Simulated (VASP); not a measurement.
# Cu (P6_3/mmc) in VASP: further runs

The runs below take Cu through single point, with r2SCAN.

Program: VASP 6.6.1. These are calculated values, not measurements. Logs are shortened: lines on timing, memory, paths and dates and some standing lists are left out, and cuts for length are marked.

## 1. The cell of the first run

It takes space group P6_3/mmc (No. 194, hexagonal). Conventional cell: a = 2.531 Å, b = 2.531 Å, c = 4.130 Å, α = 90.00°, β = 90.00°, γ = 120.00°. Cu (site symmetry -6m2) has 12 Cu at 2.53 Å within 3.3 Å.

This isn't the form of Cu at room conditions, which is fcc.

## 2. Single point, r2SCAN

The input, POSCAR:

```
Cu
1.0
    2.5308401477      0.0000000000      0.0000000000
   -1.2654200738      2.1917718608      0.0000000000
    0.0000000000      0.0000000000      4.1303930005
Cu
2
Direct
    0.3333333333      0.6666666667      0.2500000000
    0.6666666667      0.3333333333      0.7500000000
```

The input, INCAR.step1:

```
SYSTEM = Cu
PREC = Accurate
ENCUT = 520
ISMEAR = 0
SIGMA = 0.1
LREAL = .FALSE.
LASPH = .TRUE.
NELM = 60
NBANDS = 18
GGA = PE
ALGO = Normal
EDIFF = 1E-4
LWAVE = .TRUE.
LCHARG = .FALSE.
```

The input, INCAR.step2:

```
SYSTEM = Cu
PREC = Accurate
ENCUT = 520
EDIFF = 1E-7
ISMEAR = 0
SIGMA = 0.1
LREAL = .FALSE.
LASPH = .TRUE.
NELM = 60
ALGO = Normal
ISIF = 2
LWAVE = .FALSE.
LCHARG = .FALSE.
METAGGA = R2SCAN
LMIXTAU = .TRUE.
NBANDS = 18
ISTART = 1
```

The input, KPOINTS:

```
Automatic mesh
0
G
  18 18 10
  0 0 0
```

Potentials or basis: VASP PAW PBE potentials, release 64 (Cu).

Run with:

```sh
$ cat potpaw_PBE.64/Cu/POTCAR > POTCAR
$ cp INCAR.step1 INCAR
$ mpirun -np 1 vasp_std > vasp.out
$ cp INCAR.step2 INCAR
$ mpirun -np 1 vasp_std > vasp.out
```

OUTCAR:

```text
SYSTEM = Cu
   PREC = Accurate
   ENCUT = 520
   EDIFF = 1E-7
   ISMEAR = 0
   LREAL = .FALSE.
   LASPH = .TRUE.
   NELM = 60
   ISIF = 2
   METAGGA = R2SCAN
   ISTART = 1

 ion  position               nearest neighbor table
   1  0.333  0.667  0.250-   2 2.53   2 2.53   2 2.53   2 2.53   2 2.53   2 2.53
   2  0.667  0.333  0.750-   1 2.53   1 2.53   1 2.53   1 2.53   1 2.53   1 2.53

  LATTYP: Found a hexagonal cell.
 ALAT       =     2.5308401477
 C/A-ratio  =     1.6320244502

  Lattice vectors:

 A1 = (   2.5308401477,   0.0000000000,   0.0000000000)
 A2 = (  -1.2654200738,   2.1917718608,   0.0000000000)
 A3 = (   0.0000000000,   0.0000000000,   4.1303930005)

Analysis of symmetry for initial positions (statically):
=====================================================================
 Subroutine PRICEL returns:
 Original cell was already a primitive cell.

 Routine SETGRP: Setting up the symmetry group for a
 hexagonal supercell.

 Subroutine GETGRP returns: Found 24 space group operations
 (whereof 12 operations were pure point group operations)
 out of a pool of 24 trial point group operations.

The static configuration has the point symmetry D_3d.
 The point group associated with its full space group is D_6h.

Analysis of symmetry for dynamics (positions and initial velocities):
=====================================================================
 Subroutine PRICEL returns:
 Original cell was already a primitive cell.

 Routine SETGRP: Setting up the symmetry group for a
 hexagonal supercell.

 Subroutine GETGRP returns: Found 24 space group operations
 (whereof 12 operations were pure point group operations)
 out of a pool of 24 trial point group operations.

The dynamic configuration has the point symmetry D_3d.
 The point group associated with its full space group is D_6h.

 Subroutine INISYM returns: Found 24 space group operations
 (whereof 12 operations are pure point group operations),
 and found     1 'primitive' translations

----------------------------------------------------------------------------------------

                                     Primitive cell

  volume of cell :      22.9114

  direct lattice vectors                    reciprocal lattice vectors
     2.530840148  0.000000000  0.000000000     0.395125706  0.228125933  0.000000000
    -1.265420074  2.191771861  0.000000000     0.000000000  0.456251865  0.000000000
     0.000000000  0.000000000  4.130393000     0.000000000  0.000000000  0.242107712

  length of vectors
     2.530840148  2.530840148  4.130393000     0.456251865  0.456251865  0.242107712

  position of ions in fractional coordinates (direct lattice)
     0.333333333  0.666666667  0.250000000
     0.666666667  0.333333333  0.750000000

  ion indices of the primitive-cell ions
   primitive index   ion index
                 1           1
                 2           2

----------------------------------------------------------------------------------------

 KPOINTS: Automatic mesh

Automatic generation of k-mesh.
 Grid dimensions read from file:
 generate k-points for:   18   18   10

 Generating k-lattice:

  Cartesian coordinates                     Fractional coordinates (reciprocal lattice)
     0.021951428  0.012673663  0.000000000     0.055555556  0.000000000  0.000000000
     0.000000000  0.025347326  0.000000000     0.000000000  0.055555556  0.000000000
     0.000000000  0.000000000  0.024210771     0.000000000  0.000000000  0.100000000

  Length of vectors
     0.025347326  0.025347326  0.024210771

  Shift w.r.t. Gamma in fractional coordinates (k-lattice)
     0.000000000  0.000000000  0.000000000

 Subroutine IBZKPT returns following result:
 ===========================================

 Found    222 irreducible k-points:

 Following reciprocal coordinates:
            Coordinates               Weight
  0.000000  0.000000  0.000000      1.000000
  0.055556  0.000000  0.000000      6.000000
  0.111111  0.000000  0.000000      6.000000
  0.166667  0.000000  0.000000      6.000000
  0.222222 -0.000000  0.000000      6.000000
  0.277778  0.000000  0.000000      6.000000
[... 16 lines left out ...]
  0.333333  0.111111  0.000000     12.000000
  0.388889  0.111111  0.000000     12.000000
 [... further k-points ...]
   k-points           NKPTS =    222   k-points in BZ     NKDIM =    222   number of bands    NBANDS=     18
   number of dos      NEDOS =    301   number of ions     NIONS =      2
   total plane-waves  NPLWV =  12800
   dimension x,y,z NGX =    20 NGY =   20 NGZ =   32
   dimension x,y,z NGXF=    40 NGYF=   40 NGZF=   64
   ions per type =               2
   NGX,Y,Z   is equivalent  to a cutoff of  13.14, 13.14, 12.88 a.u.
   NGXF,Y,Z  is equivalent  to a cutoff of  26.28, 26.28, 25.76 a.u.
 SYSTEM =  Cu
   PREC   = accura    normal or accurate (medium, high low for compatibility)
   ISTART =      1    job   : 0-new  1-cont  2-samecut
   ICHARG =      0    charge: 1-file 2-atom 10-const
   ISPIN  =      1    spin polarized calculation?
   LNONCOLLINEAR =      F non collinear calculations
   LSORBIT =      F    spin-orbit coupling
   LASPH  =      T    aspherical Exc in radial PAW
   ENCUT  =  520.0 eV  38.22 Ry    6.18 a.u.   4.71  4.71  7.68*2*pi/ulx,y,z
   NELM   =     60;   NELMIN=  2; NELMDL=  0     # of ELM steps
   EDIFF  = 0.1E-06   stopping-criterion for ELM
   LREAL  =      F    real-space projection
   EDIFFG = 0.1E-05   stopping-criterion for IOM
   NSW    =      0    number of steps for IOM
   IBRION =     -1    ionic relax: 0-MD 1-quasi-New 2-CG
   NFREE  =      0    steps in history (QN), initial steepest desc. (CG)
   ISIF   =      2    stress and relaxation
   ISYM   =      2    0-nonsym 1-usesym 2-fastsym
   POTIM  = 0.5000    time-step for ionic-motion
   TEBEG  =    0.0;   TEEND  =   0.0 temperature during run
   PSTRESS=    0.0 pullay stress
   NELECT =      22.0000    total number of electrons
   NUPDOWN=      -1.0000    fix difference up-down
   EMIN   =  10.00;   EMAX   =-10.00  energy-range for DOS
   EFERMI =   0.00;   METHOD = LEGACY
   ISMEAR =     0;   SIGMA  =   0.10  broadening in eV -4-tet -1-fermi 0-gaus
   EFERMI_NEDOS =   21; number of points for ismear=-14 and -15
   IALGO  =     38    algorithm
   IMIX   =      4    mixing-type and parameters
     AMIX     =   0.40;   BMIX     =  1.00
     AMIX_MAG =   1.60;   BMIX_MAG =  1.00
  volume/ion in A,a.u.               =      11.46        77.31
  Fermi-wavevector in a.u.,A,eV,Ry     =   1.615097  3.052091 35.491313  2.608538
  Thomas-Fermi vector in A             =   2.709899
   LORBIT       =      0    0 simple, 1 ext, 2 COOP (PROOUT), +10 PAW based schemes
   METAGGA = R2SCAN    functional components
   LHFCALC =     F    Hartree Fock is set to
   AEXX    =    0.0000 exact exchange contribution
   IVDW    =     0    specifies the selected vdW correction
   LEPSILON=     F    determine dielectric tensor
   LRPA    =     F    only Hartree local field effects (RPA)
 non-spin polarized calculation
 Gauss-broadening in eV      SIGMA  =   0.10
  energy-cutoff  :      520.00
  volume of cell :       22.91
 maximum number of plane-waves:       632
 NGX is ok and might be reduce to    20
   NGX =  9   NGY =  9   NGZ = 15

 number of electron      21.9999982 magnetization

 Free energy of the ion-electron system (eV)
  ---------------------------------------------------
  ext. energy  EPLUGINS =         0.00000000
  ---------------------------------------------------
  free energy    TOTEN  =       -21.63198416 eV

  energy without entropy =      -21.62762888  energy(sigma->0) =      -21.62980652

 E-fermi :   7.7183     XC(G=0): -13.9499

 val. band max:        7.7143982280   @ k =   0.5000  -0.0000   0.1000
 cond. band min:       7.7504808651   @ k =   0.3333   0.1667   0.3000
 fundamental gap:      0.0360826371
 Fermi energy:         7.7183399904

 k-point     1 :       0.0000    0.0000    0.0000
  band No.  band energies     occupation
      1      -2.1330      2.00000
      2       2.3641      2.00000
      3       4.5437      2.00000
      4       4.6009      2.00000
      5       4.6011      2.00000
      6       4.8231      2.00000
[... 10 lines left out ...]
     17      32.6401      0.00000
     18      32.6403      0.00000

 k-point     2 :       0.0556    0.0000    0.0000
  band No.  band energies     occupation
      1      -2.0268      2.00000
      2       2.4248      2.00000
      3       4.4689      2.00000
      4       4.6396      2.00000
      5       4.6653      2.00000
      6       4.8038      2.00000
[... 10 lines left out ...]
     17      33.2579      0.00000
     18      33.3024      0.00000

 k-point     3 :       0.1111    0.0000    0.0000
  band No.  band energies     occupation
      1      -1.7114      2.00000
      2       2.5952      2.00000
      3       4.3476      2.00000
      4       4.7167      2.00000
      5       4.7526      2.00000
      6       4.7980      2.00000
[... 10 lines left out ...]
     17      33.0091      0.00000
     18      33.9884      0.00000

 k-point     4 :       0.1667    0.0000    0.0000
  band No.  band energies     occupation
      1      -1.1969      2.00000
      2       2.8354      2.00000
      3       4.2097      2.00000
      4       4.3739      2.00000
      5       4.6461      2.00000
      6       4.9301      2.00000
[... 375 lines left out ...]
      4       3.9240      2.00000
      5       4.4959      2.00000
      6       4.6729      2.00000
[... 10 lines left out ...]
     17      24.7475      0.00000
     18      28.3598      0.00000

 k-point    23 :       0.3333    0.1111    0.0000
  band No.  band energies     occupation
      1       2.2017      2.00000
      2       3.1628      2.00000
      3       3.2761      2.00000
      4       4.0356      2.00000
      5       4.4568      2.00000
      6       4.7050      2.00000
[... 10 lines left out ...]
     17      22.6278      0.00000
     18      27.8745      0.00000

 k-point    24 :       0.3889    0.1111    0.0000
  band No.  band energies     occupation
      1       2.6585      2.00000
      2       3.0676      2.00000
      3       3.1920      2.00000
      4       4.2043      2.00000
      5       4.4487      2.00000
      6       4.6187      2.00000
[... 10 lines left out ...]
     17      20.9029      0.00000
     18      27.5806      0.00000

 [... further k-points ...]

------------------------ aborting loop because EDIFF is reached ----------------------------------------

  FORCE on cell =-STRESS in cart. coord.  units (eV):
  Direction    XX          YY          ZZ          XY          YZ          ZX
  --------------------------------------------------------------------------------------
  -------------------------------------------------------------------------------------
  Total        0.1034936      0.1034936      0.1029209      0.0000000      0.0000000     -0.0000000
  in kB        7.2372334      7.2372334      7.1971881      0.0000000      0.0000000     -0.0000000
  external PRESSURE =       7.2238850 kB  Pullay stress =       0.0000000 kB

 VOLUME and BASIS-vectors are now :
 -----------------------------------------------------------------------------
  energy-cutoff  :      520.00
  volume of cell :       22.91
      direct lattice vectors                 reciprocal lattice vectors
     2.530840148  0.000000000  0.000000000     0.395125706  0.228125933  0.000000000
    -1.265420074  2.191771861  0.000000000     0.000000000  0.456251865  0.000000000
     0.000000000  0.000000000  4.130393000     0.000000000  0.000000000  0.242107712

 POSITION                                       TOTAL-FORCE (eV/Angst)
 -----------------------------------------------------------------------------------
     -0.00000      1.46118      1.03260         0.000000     -0.000000      0.000000
      1.26542      0.73059      3.09779        -0.000000      0.000000      0.000000
 -----------------------------------------------------------------------------------
    total drift:                               -0.000000      0.000000     -0.000000

  FREE ENERGIE OF THE ION-ELECTRON SYSTEM (eV)
  ---------------------------------------------------
  free  energy   TOTEN  =       -21.6319841566 eV

  energy  without entropy=      -21.6276288757  energy(sigma->0) =      -21.62980652
```

Wall time 6.9 min (1 thread of Intel Xeon 8259CL, shared host); peak memory 0.2 GiB.

Results:

```yaml
Free_energy: -21.6320 eV
Pressure: 0.7 GPa
Band_gap_on_the_k_mesh: zero (bands 11 and 12 overlap by 6.39 eV)
```

Caveat: the PAW data sets were made with another functional, which shifts forces and pressure a little.

(Continued in part 2 of 2.)
